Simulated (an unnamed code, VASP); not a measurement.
Two plane-wave programs on Br

```
CELL_PARAMETERS angstrom
4.59764 0.00000 0.00000
0.00000 4.59764 0.00000
0.00000 0.00000 4.59764
ATOMIC_POSITIONS crystal
Br 0.50000 0.00000 0.00000
Br 0.00000 0.50000 0.00000
Br 0.00000 0.00000 0.50000
```

Alike in both runs: task relaxation of cell and atoms; functional PBE; dispersion D3(BJ); k mesh 10 × 10 × 10; occupations gaussian, width 0.1 eV; no spin polarisation.

```csv
,VASP,unnamed code
version,VASP 6.6.1,unnamed code
potentials or method,"VASP PAW PBE potentials, release 64 (Br)","scalar-relativistic, plane waves, PAW"
plane-wave cutoff (eV),600,420
valence electrons in the cell,21,21
```

|  | VASP | unnamed code | unnamed code less VASP |
| --- | --- | --- | --- |
| gap on the k mesh at the Fermi level, each at its own relaxed structure (eV) | none | none | - |
| relaxed volume (Å³/atom) | 30.02 | 29.99 | -0.027 |
| relaxed length of the cell vector where the two differ most in proportion (Å) | 4.482 | 4.481 | -0.0014 |

A gap of «none» marks a metal or a gap that the smearing closes.
